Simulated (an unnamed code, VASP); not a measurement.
CoO: VASP beside the unnamed code

File INCAR:

```
SYSTEM = CoO
  ALGO = Normal
  EDIFF = 1E-6
  ENCUT = 600
  GGA_COMPAT = .FALSE.
  ISIF = 2
  ISMEAR = 1
  ISPIN = 2
  LASPH = .TRUE.
  LCHARG = .TRUE.
  LELF = .TRUE.
  LMAXMIX = 4
  LORBIT = 11
  LREAL = .FALSE.
  LVHAR = .TRUE.
  LWAVE = .FALSE.
  MAGMOM = 2.5 0
  NBANDS = 18
  NELM = 200
  PREC = Accurate
  SIGMA = 0.15
```

The input KPOINTS:

```
k-points
0
G
  11 11 11
  0 0 0
```

Contents of POSCAR:

```
CoO
1.0
   -1.4876191232      1.4876191232      2.0787681845
    1.4876191232     -1.4876191232      2.0787681845
    1.4876191232      1.4876191232     -2.0787681845
Co O
1 1
Direct
    0.0000000000      0.0000000000      0.0000000000
    0.5000000000      0.5000000000      0.0000000000
```

Input for the unnamed code:

```yaml
crystal:
  lattice:
    - [-1.4876191232361395, 1.4876191232361395, 2.0787681844834935]
    - [1.4876191232361395, -1.4876191232361395, 2.0787681844834935]
    - [1.4876191232361395, 1.4876191232361395, -2.0787681844834935]
  atoms:
    - { symbol: Co, position: [0.0, 0.0, 0.0], spin: 2.5 }
    - { symbol: O, position: [0.5, 0.5, 0.0] }
kpoints:
  mp_grid:
    grid: [11, 11, 11]
hamiltonian:
  xc: lda
  pseudopotentials:
    kind: all_electron
    lapw: {}
magnetization:
  spin_polarized: true
scf:
  occupations:
    method: cold
    width: 0.15
```

Alike in both runs: task single point; functional LDA; k mesh 11 × 11 × 11; collinear spin.

```csv
,VASP,unnamed code
version,VASP 6.6.1,unnamed code
potentials or method,"VASP PAW LDA potentials, release 64 (Co, O), cutoff 600 eV",all-electron (LAPW or listed datasets)
occupations,"methfessel-paxton of order 1, width 0.15 eV","cold, width 0.15 eV"
```

|  | VASP | unnamed code | unnamed code less VASP |
| --- | --- | --- | --- |
| net moment per atom (μB) | 1.19 | 1.34 | +0.151 |
| size of the moment on the site where the two differ most (μB) | 2.11 | 2.35 | +0.243 |

The net moments are unlike, so the other rows may belong to different states. LDA's correlation is that of Perdew and Zunger in VASP and of Perdew and Wang (1992) in the unnamed code. Site moments also hang on the region over which each program counts them. The unnamed code ran all-electron here, and VASP with PAW potentials. The unnamed code's warnings: stability check not made.

How long it took:

- unnamed code: 65 s of wall time on 1 thread of an Arm Neoverse V1.

Each run was timed once on a host shared with other jobs, which can slow it. A time includes anything else that the run computed. The unnamed code was a development build.
